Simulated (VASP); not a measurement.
Input of a VASP 6.6.1 run:

File INCAR:

```
ALGO = Normal ; EDIFF = 1E-8
ENCUT = 520 ; GGA = PE
GGA_COMPAT = F ; ISIF = 2
ISMEAR = -1 ; ISPIN = 2
LASPH = T ; LCHARG = F
LEFG = T ; LMAXMIX = 6
LORBIT = 11 ; LREAL = F
LWAVE = F ; MAGMOM = 7 0
NBANDS = 22 ; NELM = 200
PREC = Accurate ; SIGMA = 0.05
```

Contents of KPOINTS:

```
k-points
0
Gamma
  14 14 14
```

POSCAR

```
EuO
1.0
    0.0000000000      2.4874866588      2.4874866588
    2.4874866588      0.0000000000      2.4874866588
    2.4874866588      2.4874866588      0.0000000000
Eu O
1 1
Direct
    0.0000000000      0.0000000000      0.0000000000
    0.5000000000      0.5000000000      0.5000000000
```

Potentials or basis: VASP PAW PBE potentials, release 64 (Eu, O).

The run is started by

```bash
$ cat potpaw_PBE.64/Eu/POTCAR potpaw_PBE.64/O/POTCAR > POTCAR
$ mpirun -np 1 vasp_std > vasp.out
```

Problem. Estimate the pressure.

Solution. 5.4 GPa.

Problem. What does it give for the site moments?

Solution. Eu +6.55; O -0.10 μB.

Caveat: the cell stands under pressure; a cell with one magnetic atom can't hold antiferromagnetic order, which such compounds often take. The state reached can hang on the start; a lower one may exist.

A run of the VASP calculation behind this (2 atoms in its input) took 2.7 min of wall time on one MPI rank of Intel Xeon Platinum 8488C (Sapphire Rapids). The host was shared with other jobs.
